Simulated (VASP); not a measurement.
Set up this calculation in VASP 6.6.1, as the native input.

- Task: single point
- Functional: PBE
- Potentials or basis: VASP PAW PBE potentials, release 64 (Al, Co)
- Cutoff: 600 eV
- k mesh: 6 × 6 × 6
- Occupations: methfessel-paxton, width 0.1 eV
- Spin: no spin polarisation
- Dipole correction: no
- Further INCAR settings: ALGO = Normal; EDIFF = 1e-06; NBANDS = 62

The structure of AlCo lies in POSCAR:

```
AlCo
1.0
    5.7030923103      0.0000000000      0.0000000000
    0.0000000000      5.7030923103      0.0000000000
    0.0000000000      0.0000000000      5.7030923103
Al Co
8 8
Direct
    0.0000000000      0.0000000000      0.0000000000
    0.0000000000      0.0000000000      0.5000000000
    0.0000000000      0.5000000000      0.0000000000
    0.0000000000      0.5000000000      0.5000000000
    0.5000000000      0.0000000000      0.0000000000
    0.5000000000      0.0000000000      0.5000000000
    0.5000000000      0.5000000000      0.0000000000
    0.5000000000      0.5000000000      0.5000000000
    0.2500000000      0.2500000000      0.2500000000
    0.2500000000      0.2500000000      0.7500000000
    0.2500000000      0.7500000000      0.2500000000
    0.2500000000      0.7500000000      0.7500000000
    0.7500000000      0.2500000000      0.2500000000
    0.7500000000      0.2500000000      0.7500000000
    0.7500000000      0.7500000000      0.2500000000
    0.7500000000      0.7500000000      0.7500000000
```

These files were run (other wordings do the same):

INCAR

```
SYSTEM = AlCo
PREC = Accurate ; ENCUT = 600
EDIFF = 1E-6 ; ISMEAR = 1
SIGMA = 0.1 ; LREAL = .FALSE.
LASPH = .TRUE. ; NELM = 120
ALGO = Normal ; ISIF = 2
LWAVE = .FALSE. ; LCHARG = .FALSE.
GGA = PE ; NBANDS = 62
GGA_COMPAT = .FALSE.
```

KPOINTS

```
regular mesh
0
G
  6 6 6
  0 0 0
```

Potentials or basis: VASP PAW PBE potentials, release 64 (Al, Co).

The run is started by

```console
$ cat potpaw_PBE.64/Al/POTCAR potpaw_PBE.64/Co/POTCAR > POTCAR
$ mpirun -np 1 vasp_std > vasp.out
```

It gave:

```json
{
  "Pressure": "-0.1 GPa",
  "Band gap on the k mesh": "zero (bands 48 and 49 overlap by 0.36 eV)"
}
```

Caveat: the run has no spin polarisation.

Run time: 7.1 min on 1 thread of Oxide Virtual Turin-like Processor, on a shared host, peak memory 0.42 GiB.
